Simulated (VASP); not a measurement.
# KTaO3 (Pm-3m) in VASP: a series of runs, part 3 of 3

VASP 6.6.1.

**5. Dielectric tensor, r2SCAN (strain +1.0%)**

Input file INCAR:

```
SYSTEM = KTaO3
PREC = Accurate ; ENCUT = 520
EDIFF = 1E-8 ; ISMEAR = 0
SIGMA = 0.01 ; LREAL = .FALSE.
LASPH = .TRUE. ; NELM = 100
ALGO = Normal ; ISIF = 2
LWAVE = .FALSE. ; LCHARG = .FALSE.
METAGGA = R2SCAN ; LMIXTAU = .TRUE.
LCALCEPS = .TRUE.
```

Input file KPOINTS:

```
Automatic mesh
0
G
  6 6 6
  0 0 0
```

Input file POSCAR:

```
KTaO3
1.0
    4.0300324140      0.0000000000      0.0000000000
    0.0000000000      4.0300324140      0.0000000000
    0.0000000000      0.0000000000      4.0300324140
K Ta O
1 1 3
Direct
    0.0000000000      0.0000000000      0.0000000000
    0.5000000000      0.5000000000      0.5000000000
    0.5000000000      0.5000000000      0.0000000000
    0.5000000000      0.0000000000      0.5000000000
    0.0000000000      0.5000000000      0.5000000000
```

Potentials or basis: VASP PAW PBE potentials, release 64 (K_sv, Ta_pv, O).

Started as:

```
cat potpaw_PBE.64/K_sv/POTCAR potpaw_PBE.64/Ta_pv/POTCAR potpaw_PBE.64/O/POTCAR > POTCAR
mpirun -np 1 vasp_std > vasp.out
```

OUTCAR:

```text
SYSTEM = KTaO3
   PREC = Accurate
   ENCUT = 520
   EDIFF = 1E-8
   ISMEAR = 0
   LREAL = .FALSE.
   LASPH = .TRUE.
   NELM = 100
   ISIF = 2
   METAGGA = R2SCAN

 ion  position               nearest neighbor table
   1  0.000  0.000  0.000-   3 2.85   4 2.85   5 2.85   4 2.85   5 2.85   3 2.85   5 2.85   5 2.85
                             3 2.85   4 2.85   4 2.85   3 2.85   2 3.49   2 3.49   2 3.49   2 3.49
   2  0.500  0.500  0.500-   3 2.02   4 2.02   5 2.02   3 2.02   4 2.02   5 2.02   1 3.49   1 3.49
                             1 3.49   1 3.49   1 3.49   1 3.49   1 3.49   1 3.49
   3  0.500  0.500  0.000-   2 2.02   2 2.02   1 2.85   1 2.85   1 2.85   1 2.85
   4  0.500  0.000  0.500-   2 2.02   2 2.02   1 2.85   1 2.85   1 2.85   1 2.85
   5  0.000  0.500  0.500-   2 2.02   2 2.02   1 2.85   1 2.85   1 2.85   1 2.85

  LATTYP: Found a simple cubic cell.
 ALAT       =     4.0300324140

  Lattice vectors:

 A1 = (   4.0300324140,   0.0000000000,   0.0000000000)
 A2 = (   0.0000000000,   4.0300324140,   0.0000000000)
 A3 = (   0.0000000000,   0.0000000000,   4.0300324140)

Analysis of symmetry for initial positions (statically):
=====================================================================
 Subroutine PRICEL returns:
 Original cell was already a primitive cell.

 Routine SETGRP: Setting up the symmetry group for a
 simple cubic supercell.

 Subroutine GETGRP returns: Found 48 space group operations
 (whereof 48 operations were pure point group operations)
 out of a pool of 48 trial point group operations.

The static configuration has the point symmetry O_h .

Analysis of symmetry for dynamics (positions and initial velocities):
=====================================================================
 Subroutine PRICEL returns:
 Original cell was already a primitive cell.

 Routine SETGRP: Setting up the symmetry group for a
 simple cubic supercell.

 Subroutine GETGRP returns: Found 48 space group operations
 (whereof 48 operations were pure point group operations)
 out of a pool of 48 trial point group operations.

The dynamic configuration has the point symmetry O_h .

 Subroutine INISYM returns: Found 48 space group operations
 (whereof 48 operations are pure point group operations),
 and found     1 'primitive' translations

----------------------------------------------------------------------------------------

                                     Primitive cell

  volume of cell :      65.4524

  direct lattice vectors                    reciprocal lattice vectors
     4.030032414  0.000000000  0.000000000     0.248136962  0.000000000  0.000000000
     0.000000000  4.030032414  0.000000000     0.000000000  0.248136962  0.000000000
     0.000000000  0.000000000  4.030032414     0.000000000  0.000000000  0.248136962

  length of vectors
     4.030032414  4.030032414  4.030032414     0.248136962  0.248136962  0.248136962

  position of ions in fractional coordinates (direct lattice)
     0.000000000  0.000000000  0.000000000
     0.500000000  0.500000000  0.500000000
     0.500000000  0.500000000  0.000000000
     0.500000000  0.000000000  0.500000000
     0.000000000  0.500000000  0.500000000

  ion indices of the primitive-cell ions
   primitive index   ion index
                 1           1
                 2           2
                 3           3
                 4           4
                 5           5

[... 91 lines left out ...]
   METAGGA = R2SCAN    functional components
   LHFCALC =     F    Hartree Fock is set to
   AEXX    =    0.0000 exact exchange contribution
   IVDW    =     0    specifies the selected vdW correction
   LEPSILON=     F    determine dielectric tensor
   LRPA    =     F    only Hartree local field effects (RPA)
   LRPA       =     F
 non-spin polarized calculation
 Gauss-broadening in eV      SIGMA  =   0.01
  energy-cutoff  :      520.00
  volume of cell :       65.45
 maximum number of plane-waves:      1791
 NGX is ok and might be reduce to    30

 number of electron      37.9999980 magnetization

 Free energy of the ion-electron system (eV)
  ---------------------------------------------------
  ext. energy  EPLUGINS =         0.00000000
  ---------------------------------------------------
  free energy    TOTEN  =       -87.17968090 eV

  energy without entropy =      -87.17968090  energy(sigma->0) =      -87.17968090

 E-fermi :   1.3250     XC(G=0): -11.3821

 val. band max:        1.2095634775   @ k =   0.5000   0.5000   0.5000
 cond. band min:   10000.0000000000   @ k =   0.0000   0.0000   0.0000
 fundamental gap:   9998.7904365225
 Fermi energy:         1.3250005403

 k-point     1 :       0.0000    0.0000    0.0000
  band No.  band energies     occupation
      1     -34.2235      2.00000
      2     -34.2235      2.00000
      3     -34.2235      2.00000
      4     -27.2667      2.00000
      5     -17.2289      2.00000
      6     -16.5681      2.00000
[... 613 lines left out ...]
     22   10000.0000      0.00000
     23   10000.0000      0.00000

 [... further k-points ...]

------------------------ aborting loop because EDIFF is reached ----------------------------------------

            Ionic dipole moment: p[ion]=(   -46.34537   -46.34537   -46.34537 ) |e| Angst

 Total electronic dipole moment: p[elc]=(    -4.03003    -4.03003     4.04438 ) |e| Angst

 MACROSCOPIC STATIC DIELECTRIC TENSOR (including local field effects)
 ------------------------------------------------------
           4.966011    -0.000000     0.000000
          -0.000000     4.966011     0.000000
           0.000000     0.000000     4.966011
 ------------------------------------------------------

 PIEZOELECTRIC TENSOR (including local field effects) (e Angst)
          XX          YY          ZZ          XY          YZ          ZX
  --------------------------------------------------------------------------------
  x     0.00000     0.00000     0.00000     0.00000     0.00000     0.00000
  y     0.00000     0.00000     0.00000     0.00000     0.00000     0.00000
  z     0.00000     0.00000     0.00000     0.00000     0.00000     0.00000

 PIEZOELECTRIC TENSOR (including local field effects) (C/m^2)
          XX          YY          ZZ          XY          YZ          ZX
  --------------------------------------------------------------------------------
  x     0.00000     0.00000     0.00000     0.00000     0.00000     0.00000
  y     0.00000     0.00000     0.00000     0.00000     0.00000     0.00000
  z     0.00000     0.00000     0.00000     0.00000     0.00000     0.00000

 BORN EFFECTIVE CHARGES (including local field effects) (in |e|, cummulative output)
 ---------------------------------------------------------------------------------
 ion    1
    1     1.13070     0.00000    -0.00000
    2    -0.00000     1.13070    -0.00000
    3    -0.00000    -0.00000     1.13070
 ion    2
    1     8.58596     0.00000     0.00000
    2     0.00000     8.58596    -0.00000
    3     0.00000     0.00000     8.58596
 ion    3
    1    -1.63621    -0.00000    -0.00000
    2    -0.00000    -1.63621    -0.00000
    3    -0.00000     0.00000    -6.44424
 ion    4
    1    -1.63621     0.00000    -0.00000
    2     0.00000    -6.44424    -0.00000
    3     0.00000     0.00000    -1.63621
 ion    5
    1    -6.44424    -0.00000    -0.00000
    2    -0.00000    -1.63621    -0.00000
    3     0.00000     0.00000    -1.63621

  FORCE on cell =-STRESS in cart. coord.  units (eV):
  Direction    XX          YY          ZZ          XY          YZ          ZX
  --------------------------------------------------------------------------------------
  -------------------------------------------------------------------------------------
  Total       -2.0652643     -2.0652643     -2.0652643      0.0000000      0.0000000     -0.0000000
  in kB      -50.5545904    -50.5545904    -50.5545904      0.0000000      0.0000000     -0.0000000
  external PRESSURE =     -50.5545904 kB  Pullay stress =       0.0000000 kB

 VOLUME and BASIS-vectors are now :
 -----------------------------------------------------------------------------
  energy-cutoff  :      520.00
  volume of cell :       65.45
      direct lattice vectors                 reciprocal lattice vectors
     4.030032414  0.000000000  0.000000000     0.248136962  0.000000000  0.000000000
     0.000000000  4.030032414  0.000000000     0.000000000  0.248136962  0.000000000
     0.000000000  0.000000000  4.030032414     0.000000000  0.000000000  0.248136962

 POSITION                                       TOTAL-FORCE (eV/Angst)
 -----------------------------------------------------------------------------------
      0.00000      0.00000      0.00000         0.000000      0.000000      0.000000
      2.01502      2.01502      2.01502         0.000000      0.000000      0.000000
      2.01502      2.01502      0.00000         0.000000      0.000000      0.000000
      2.01502      0.00000      2.01502         0.000000      0.000000      0.000000
      0.00000      2.01502      2.01502         0.000000      0.000000      0.000000
 -----------------------------------------------------------------------------------
    total drift:                                0.000000      0.000000     -0.000000

  FREE ENERGIE OF THE ION-ELECTRON SYSTEM (eV)
  ---------------------------------------------------
  free  energy   TOTEN  =       -87.1796809006 eV

  energy  without entropy=      -87.1796809006  energy(sigma->0) =      -87.17968090
```

It took 44 min on 1 thread of Intel Xeon 6975P-C (Granite Rapids), shared host; peak memory 0.38 GiB.

What came out:

| Item | Value |
| --- | --- |
| Band gap on the k mesh | 2.52 eV (least direct gap 3.18 eV) |
| Electronic dielectric tensor (diagonal) | 4.97 |
| Born charges (mean of the diagonal) | K +1.13; Ta +8.59; O -3.24 e |

Levels at points of the mesh, in eV from the valence-band top:
| k point | band 16 | band 17 | band 18 | band 19 | band 20 | band 21 | band 22 | band 23 |
| --- | --- | --- | --- | --- | --- | --- | --- | --- |
| (0.00, 0.00, 0.00) | -1.05 | -0.66 | -0.66 | -0.66 | 2.52 | 2.52 | 2.52 | 6.70 |
| (0.50, 0.00, 0.00) | -2.09 | -1.47 | -0.88 | -0.88 | 2.66 | 5.21 | 5.21 | 6.73 |
| (0.50, 0.50, 0.00) | -1.79 | -1.43 | -1.43 | -0.04 | 5.25 | 5.25 | 6.51 | 7.69 |
| (0.50, 0.50, 0.50) | -3.86 | 0.00 | 0.00 | 0.00 | 6.62 | 6.62 | 6.62 | 9.57 |

Electronic dielectric tensor:
```
4.97 0.00 0.00
0.00 4.97 0.00
0.00 0.00 4.97
```

Born effective charge tensors (e):
atom 1, K
```
1.13 0.00 0.00
0.00 1.13 0.00
0.00 0.00 1.13
```
atom 2, Ta
```
8.59 0.00 0.00
0.00 8.59 0.00
0.00 0.00 8.59
```
atom 3, O
```
-1.64  0.00  0.00
 0.00 -1.64  0.00
 0.00  0.00 -6.44
```
atom 4, O
```
-1.64  0.00  0.00
 0.00 -6.44  0.00
 0.00  0.00 -1.64
```
atom 5, O
```
-6.44  0.00  0.00
 0.00 -1.64  0.00
 0.00  0.00 -1.64
```

Dipole moments of the cell (e·Å, modulo the quantum): ionic -46.345, -46.345, -46.345; electronic -4.030, -4.030, 4.044

Caveat: the cell differs from its parent crystal (strain +1.0%); the PAW data sets were made with another functional, which shifts forces and pressure a little; spin-orbit coupling is left out, which moves the levels of the heavy elements. A k mesh can miss the band edges.

**6. Overview**

| cell | gap on the mesh (eV) |
| --- | --- |
| a = 4.150 Å, 5 atoms | 2.28 |
| a = 3.950 Å, 5 atoms | 2.67 |
| a = 3.990 Å, 5 atoms | 2.59 |
| a = 4.030 Å, 5 atoms | 2.52 |

Alike in all rows: task dielectric tensor; level r2SCAN; potentials or basis VASP PAW PBE potentials, release 64 (K_sv, Ta_pv, O); no spin polarisation; k mesh 6 × 6 × 6; cutoff (eV) 520; smearing gaussian 0.01 eV.

Caveats: the PAW data sets were made with another functional, which shifts forces and pressure a little; spin-orbit coupling is left out, which moves the levels of the heavy elements.

Absolute energies hang on the potentials; compare differences alone.

The gap in the log of VASP goes by the Fermi energy; the results here count the filled bands.